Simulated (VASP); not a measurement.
# Ba2SrTi3O9 (an interface model) in VASP: single point with PBEsol

Aim: the single point of Ba2SrTi3O9 (an interface model) with PBEsol.

Everything below comes from runs of VASP 6.6.1. Logs are shortened: lines on timing, memory, paths and dates and some standing lists are left out, and cuts for length are marked.

## (1) The cell of the first run

The cell holds layers of an interface, 15 atoms: a = 3.891 Å, b = 3.891 Å, c = 12.204 Å, α = 90.00°, β = 90.00°, γ = 90.00°.

## (2) Single point, PBEsol

Input file INCAR:

```
ALGO = Normal ; EDIFF = 1E-6
ENCUT = 520 ; GGA = PS
GGA_COMPAT = False ; ISIF = 2
ISMEAR = -1 ; LASPH = True
LCHARG = False ; LREAL = False
LWAVE = False ; NBANDS = 73
NELM = 120 ; PREC = Accurate
SIGMA = 0.05
```

Input file KPOINTS:

```
k-points
0
Gamma
  5 5 1
```

Input file POSCAR:

```
Ba2SrTi3O9
1.0
    3.8914100000      0.0000000000      0.0000000000
    0.0000000000      3.8914100000      0.0000000000
    0.0000000000      0.0000000000     12.2044359621
Sr Ba Ti O
1 2 3 9
Direct
    0.0000000000      0.0000000000      0.0035940000
    0.0000000000      0.0000000000      0.3314600000
    0.0000000000      0.0000000000      0.6699570000
    0.5000000000      0.5000000000      0.1669560000
    0.5000000000      0.5000000000      0.5063710000
    0.5000000000      0.5000000000      0.8444110000
    0.5000000000      0.5000000000      0.9924690000
    0.5000000000      0.5000000000      0.3183230000
    0.5000000000      0.5000000000      0.6567680000
    0.0000000000      0.5000000000      0.1519260000
    0.0000000000      0.5000000000      0.4922830000
    0.0000000000      0.5000000000      0.8317860000
    0.5000000000      0.0000000000      0.1519260000
    0.5000000000      0.0000000000      0.4922830000
    0.5000000000      0.0000000000      0.8317860000
```

Potentials or basis: VASP PAW PBE potentials, release 64 (Sr_sv, Ba_sv, Ti_sv, O).

Launch:

```
$ cat potpaw_PBE.64/Sr_sv/POTCAR potpaw_PBE.64/Ba_sv/POTCAR potpaw_PBE.64/Ti_sv/POTCAR potpaw_PBE.64/O/POTCAR > POTCAR
$ mpirun -np 1 vasp_std > vasp.out
```

OUTCAR:

```text
EDIFF = 1E-6
   ENCUT = 520
   GGA = PS
   ISIF = 2
   ISMEAR = -1
   LASPH = True
   LREAL = False
   NELM = 120
   PREC = Accurate

 ion  position               nearest neighbor table
   1  0.000  0.000  0.004-  10 2.66  13 2.66  10 2.66  13 2.66   7 2.75   7 2.75   7 2.75   7 2.75
                            12 2.86  15 2.86  15 2.86  12 2.86   6 3.37   6 3.37   6 3.37   6 3.37
   2  0.000  0.000  0.331-   8 2.76   8 2.76   8 2.76   8 2.76  11 2.76  14 2.76  14 2.76  11 2.76
                            13 2.93  13 2.93  10 2.93  10 2.93   4 3.41   4 3.41   4 3.41   4 3.41
   3  0.000  0.000  0.670-   9 2.76   9 2.76   9 2.76   9 2.76  12 2.77  15 2.77  15 2.77  12 2.77
                            14 2.91  14 2.91  11 2.91  11 2.91   5 3.40   5 3.40   5 3.40   5 3.40
   4  0.500  0.500  0.167-   8 1.85  10 1.95  13 1.95  13 1.95  10 1.95   7 2.13   1 3.40   1 3.40
                             1 3.40   1 3.40   2 3.41   2 3.41   2 3.41   2 3.41
   5  0.500  0.500  0.506-   9 1.84  11 1.95  14 1.95  14 1.95  11 1.95   8 2.30   3 3.40   3 3.40
                             3 3.40   3 3.40   2 3.48   2 3.48   2 3.48   2 3.48
   6  0.500  0.500  0.844-   7 1.81  12 1.95  15 1.95  15 1.95  12 1.95   9 2.29   1 3.37   1 3.37
                             1 3.37   1 3.37   3 3.48   3 3.48   3 3.48   3 3.48
   7  0.500  0.500  0.992-   6 1.81   4 2.13   1 2.75   1 2.75   1 2.75   1 2.75
   8  0.500  0.500  0.318-   4 1.85   5 2.30   2 2.76   2 2.76   2 2.76   2 2.76
   9  0.500  0.500  0.657-   5 1.84   6 2.29   3 2.76   3 2.76   3 2.76   3 2.76
  10  0.000  0.500  0.152-   4 1.95   4 1.95   1 2.66   1 2.66   2 2.93   2 2.93
  11  0.000  0.500  0.492-   5 1.95   5 1.95   2 2.76   2 2.76   3 2.91   3 2.91
  12  0.000  0.500  0.832-   6 1.95   6 1.95   3 2.77   3 2.77   1 2.86   1 2.86
  13  0.500  0.000  0.152-   4 1.95   4 1.95   1 2.66   1 2.66   2 2.93   2 2.93
  14  0.500  0.000  0.492-   5 1.95   5 1.95   2 2.76   2 2.76   3 2.91   3 2.91
  15  0.500  0.000  0.832-   6 1.95   6 1.95   3 2.77   3 2.77   1 2.86   1 2.86

  LATTYP: Found a simple tetragonal cell.
 ALAT       =     3.8914100000
 C/A-ratio  =     3.1362503468

  Lattice vectors:

 A1 = (   3.8914100000,   0.0000000000,   0.0000000000)
 A2 = (   0.0000000000,   3.8914100000,   0.0000000000)
 A3 = (   0.0000000000,   0.0000000000,  12.2044359621)

Analysis of symmetry for initial positions (statically):
=====================================================================
 Subroutine PRICEL returns:
 Original cell was already a primitive cell.

 Routine SETGRP: Setting up the symmetry group for a
 simple tetragonal supercell.

 Subroutine GETGRP returns: Found  8 space group operations
 (whereof  8 operations were pure point group operations)
 out of a pool of 16 trial point group operations.

The static configuration has the point symmetry C_4v.

Analysis of symmetry for dynamics (positions and initial velocities):
=====================================================================
 Subroutine PRICEL returns:
 Original cell was already a primitive cell.

 Routine SETGRP: Setting up the symmetry group for a
 simple tetragonal supercell.

 Subroutine GETGRP returns: Found  8 space group operations
 (whereof  8 operations were pure point group operations)
 out of a pool of 16 trial point group operations.

The dynamic configuration has the point symmetry C_4v.

 Subroutine INISYM returns: Found  8 space group operations
 (whereof  8 operations are pure point group operations),
 and found     1 'primitive' translations

----------------------------------------------------------------------------------------

                                     Primitive cell

  volume of cell :     184.8126

  direct lattice vectors                    reciprocal lattice vectors
     3.891410000  0.000000000  0.000000000     0.256976263  0.000000000  0.000000000
     0.000000000  3.891410000  0.000000000     0.000000000  0.256976263  0.000000000
     0.000000000  0.000000000 12.204435962     0.000000000  0.000000000  0.081937420

  length of vectors
     3.891410000  3.891410000 12.204435962     0.256976263  0.256976263  0.081937420

  position of ions in fractional coordinates (direct lattice)
     0.000000000  0.000000000  0.003594000
     0.000000000  0.000000000  0.331460000
     0.000000000  0.000000000  0.669957000
     0.500000000  0.500000000  0.166956000
     0.500000000  0.500000000  0.506371000
     0.500000000  0.500000000  0.844411000
     0.500000000  0.500000000  0.992469000
     0.500000000  0.500000000  0.318323000
[... 42 lines left out ...]
     0.051395253  0.051395253  0.081937420

  Shift w.r.t. Gamma in fractional coordinates (k-lattice)
     0.000000000  0.000000000  0.000000000

 Subroutine IBZKPT returns following result:
 ===========================================

 Found      6 irreducible k-points:

 Following reciprocal coordinates:
            Coordinates               Weight
  0.000000  0.000000  0.000000      1.000000
  0.200000  0.000000  0.000000      4.000000
  0.400000  0.000000  0.000000      4.000000
  0.200000  0.200000  0.000000      4.000000
  0.400000  0.200000  0.000000      8.000000
  0.400000  0.400000  0.000000      4.000000
   k-points           NKPTS =      6   k-points in BZ     NKDIM =      6   number of bands    NBANDS=     73
   number of dos      NEDOS =    301   number of ions     NIONS =     15
   total plane-waves  NPLWV =  86400
   dimension x,y,z NGX =    30 NGY =   30 NGZ =   96
   dimension x,y,z NGXF=    60 NGYF=   60 NGZF=  192
   ions per type =               1   2   3   9
   NGX,Y,Z   is equivalent  to a cutoff of  12.82, 12.82, 13.08 a.u.
   NGXF,Y,Z  is equivalent  to a cutoff of  25.63, 25.63, 26.15 a.u.
 SYSTEM =  unknown system
   PREC   = accura    normal or accurate (medium, high low for compatibility)
   ISTART =      0    job   : 0-new  1-cont  2-samecut
   ICHARG =      2    charge: 1-file 2-atom 10-const
   ISPIN  =      1    spin polarized calculation?
   LNONCOLLINEAR =      F non collinear calculations
   LSORBIT =      F    spin-orbit coupling
   LASPH  =      T    aspherical Exc in radial PAW
   ENCUT  =  520.0 eV  38.22 Ry    6.18 a.u.   7.24  7.24 22.69*2*pi/ulx,y,z
   NELM   =    120;   NELMIN=  2; NELMDL= -5     # of ELM steps
   EDIFF  = 0.1E-05   stopping-criterion for ELM
   LREAL  =      F    real-space projection
   EDIFFG = 0.1E-04   stopping-criterion for IOM
   NSW    =      0    number of steps for IOM
   IBRION =     -1    ionic relax: 0-MD 1-quasi-New 2-CG
   NFREE  =      0    steps in history (QN), initial steepest desc. (CG)
   ISIF   =      2    stress and relaxation
   ISYM   =      2    0-nonsym 1-usesym 2-fastsym
   POTIM  = 0.5000    time-step for ionic-motion
   TEBEG  =    0.0;   TEEND  =   0.0 temperature during run
   PSTRESS=    0.0 pullay stress
   NELECT =     120.0000    total number of electrons
   NUPDOWN=      -1.0000    fix difference up-down
   EMIN   =  10.00;   EMAX   =-10.00  energy-range for DOS
   EFERMI =   0.00;   METHOD = LEGACY
   ISMEAR =    -1;   SIGMA  =   0.05  broadening in eV -4-tet -1-fermi 0-gaus
   EFERMI_NEDOS =   21; number of points for ismear=-14 and -15
   IALGO  =     38    algorithm
   IMIX   =      4    mixing-type and parameters
     AMIX     =   0.40;   BMIX     =  1.00
     AMIX_MAG =   1.60;   BMIX_MAG =  1.00
  volume/ion in A,a.u.               =      12.32        83.15
  Fermi-wavevector in a.u.,A,eV,Ry     =   1.417614  2.678902 27.342671  2.009630
  Thomas-Fermi vector in A             =   2.538826
   LORBIT       =      0    0 simple, 1 ext, 2 COOP (PROOUT), +10 PAW based schemes
   GGA     = PS    functional components
   LHFCALC =     F    Hartree Fock is set to
   AEXX    =    0.0000 exact exchange contribution
   IVDW    =     0    specifies the selected vdW correction
   LEPSILON=     F    determine dielectric tensor
   LRPA    =     F    only Hartree local field effects (RPA)
 non-spin polarized calculation
  energy-cutoff  :      520.00
  volume of cell :      184.81
 maximum number of plane-waves:      4988
 NGX is ok and might be reduce to    30

 number of electron     120.0000035 magnetization

 Free energy of the ion-electron system (eV)
  ---------------------------------------------------
  ext. energy  EPLUGINS =         0.00000000
  ---------------------------------------------------
  free energy    TOTEN  =      -125.86207949 eV

  energy without entropy =     -125.86207949  energy(sigma->0) =     -125.86207949

 E-fermi :   4.9351     XC(G=0): -11.5940

 val. band max:        3.8683787591   @ k =   0.4000   0.4000   0.0000
 cond. band min:       5.8932144024   @ k =   0.0000   0.0000   0.0000
 fundamental gap:      2.0248356433
 Fermi energy:         4.9351225194

 k-point     1 :       0.0000    0.0000    0.0000
  band No.  band energies     occupation
      1     -52.1417      2.00000
      2     -52.1279      2.00000
      3     -52.1027      2.00000
      4     -28.6775      2.00000
      5     -28.5963      2.00000
      6     -28.5509      2.00000
[... 439 lines left out ...]
     71      10.4696      0.00000
     72      10.7168      0.00000
 [bands above 72 left out]

------------------------ aborting loop because EDIFF is reached ----------------------------------------

  FORCE on cell =-STRESS in cart. coord.  units (eV):
  Direction    XX          YY          ZZ          XY          YZ          ZX
  --------------------------------------------------------------------------------------
  -------------------------------------------------------------------------------------
  Total        5.3866328      5.3866328      1.8321809      0.0000000      0.0000000      0.0000000
  in kB       46.6977826     46.6977826     15.8835380      0.0000000      0.0000000      0.0000000
  external PRESSURE =      36.4263677 kB  Pullay stress =       0.0000000 kB

 VOLUME and BASIS-vectors are now :
 -----------------------------------------------------------------------------
  energy-cutoff  :      520.00
  volume of cell :      184.81
      direct lattice vectors                 reciprocal lattice vectors
     3.891410000  0.000000000  0.000000000     0.256976263  0.000000000  0.000000000
     0.000000000  3.891410000  0.000000000     0.000000000  0.256976263  0.000000000
     0.000000000  0.000000000 12.204435962     0.000000000  0.000000000  0.081937420

 POSITION                                       TOTAL-FORCE (eV/Angst)
 -----------------------------------------------------------------------------------
      0.00000      0.00000      0.04386         0.000000      0.000000     -0.019364
      0.00000      0.00000      4.04528        -0.000000      0.000000     -0.048406
      0.00000      0.00000      8.17645         0.000000      0.000000     -0.037575
      1.94571      1.94571      2.03760         0.000000      0.000000     -0.064657
      1.94571      1.94571      6.17997         0.000000     -0.000000     -0.052222
      1.94571      1.94571     10.30556         0.000000     -0.000000     -0.041810
      1.94571      1.94571     12.11252         0.000000     -0.000000      0.072265
      1.94571      1.94571      3.88495         0.000000      0.000000      0.042939
      1.94571      1.94571      8.01548         0.000000     -0.000000      0.047415
      0.00000      1.94571      1.85417         0.000000     -0.000000     -0.027931
      0.00000      1.94571      6.00804        -0.000000      0.000000      0.023459
      0.00000      1.94571     10.15148        -0.000000      0.000000      0.055178
      1.94571      0.00000      1.85417         0.000000      0.000000     -0.027931
      1.94571      0.00000      6.00804         0.000000      0.000000      0.023459
      1.94571      0.00000     10.15148         0.000000      0.000000      0.055178
 -----------------------------------------------------------------------------------
    total drift:                                0.000000      0.000000     -0.000453

  FREE ENERGIE OF THE ION-ELECTRON SYSTEM (eV)
  ---------------------------------------------------
  free  energy   TOTEN  =      -125.8620794926 eV

  energy  without entropy=     -125.8620794916  energy(sigma->0) =     -125.86207949
```

Run time: 2.7 min. Hardware: 1 thread of Intel Xeon (Emerald Rapids), shared host; peak memory 0.32 GiB.

What came out:

```yaml
Free_energy: -125.8621 eV
Pressure: 3.6 GPa
Largest_force: 0.072 eV/Å
Band_gap_on_the_k_mesh: 2.02 eV (least direct gap 2.38 eV)
```

Forces on the atoms (eV/Å):
```
Sr   0.000  0.000 -0.019
Ba   0.000  0.000 -0.048
Ba   0.000  0.000 -0.038
Ti   0.000  0.000 -0.065
Ti   0.000  0.000 -0.052
Ti   0.000  0.000 -0.042
O    0.000  0.000  0.072
O    0.000  0.000  0.043
O    0.000  0.000  0.047
O    0.000  0.000 -0.028
O    0.000  0.000  0.023
O    0.000  0.000  0.055
O    0.000  0.000 -0.028
O    0.000  0.000  0.023
O    0.000  0.000  0.055
```

Stress tensor (GPa, compression positive):
```
4.67 0.00 0.00
0.00 4.67 0.00
0.00 0.00 1.59
```

Caveat: the k points lie up to 0.51 Å⁻¹ apart; the PAW data sets were made with another functional, which shifts forces and pressure a little; spin-orbit coupling is left out, which moves the levels of the heavy elements.
